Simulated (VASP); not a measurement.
Write the native input for VASP 6.6.1 that does the following.

```
Task                   : single point
Functional             : PBE
Potentials or basis    : VASP PAW PBE potentials, release 64 (In_d, Te)
Cutoff                 : 500 eV
k mesh                 : 4 × 4 × 4
Occupations            : gaussian, width 0.2 eV
Spin                   : no spin polarisation
Dipole correction      : no
Further INCAR settings : ALGO = Normal; EDIFF = 1e-06; NBANDS = 26
```

The structure of InTe4 lies in POSCAR:

```
InTe4
1.0
   -4.2952351500      4.2952351500      2.1347898116
    4.2952351500     -4.2952351500      2.1347898116
    4.2952351500      4.2952351500     -2.1347898116
In Te
1 4
Direct
    0.0000000000      0.0000000000      0.0000000000
    0.6560115162      0.8327528392      0.4887643554
    0.3439884838      0.1672471608      0.5112356446
    0.8327528392      0.3439884838      0.1767413231
    0.1672471608      0.6560115162      0.8232586769
```

The cell was generated, and may not be a known phase.

The input as run:

INCAR

```
PREC = Accurate
ENCUT = 500
EDIFF = 1E-6
ISMEAR = 0
SIGMA = 0.2
LREAL = False
LASPH = True
NELM = 120
ALGO = Normal
ISIF = 2
LWAVE = False
LCHARG = True
GGA = PE
LELF = True
LVHAR = True
NBANDS = 26
GGA_COMPAT = False
```

KPOINTS

```
regular mesh
0
Gamma
  4 4 4
```

Potentials or basis: VASP PAW PBE potentials, release 64 (In_d, Te).

The run is started by

```console
$ cat potpaw_PBE.64/In_d/POTCAR potpaw_PBE.64/Te/POTCAR > POTCAR
$ mpirun -np 1 vasp_std > vasp.out
```

It gave:

```yaml
Pressure: 0.0 GPa
Largest_force: 0.055 eV/Å
Band_gap_on_the_k_mesh: zero (an odd number of electrons rules out a gap without spin polarisation)
```

Caveat: the k points lie up to 0.41 Å⁻¹ apart, too coarse for converged energies and pressures of a metal; spin-orbit coupling is left out, which moves the levels of the heavy elements; an odd number of electrons without spin polarisation forces a metal; a magnetic or distorted state may lie lower.

Run time: 90 s on 1 thread of Intel(R) Xeon(R) Processor (Emerald Rapids), on a shared host, peak memory 0.33 GiB.
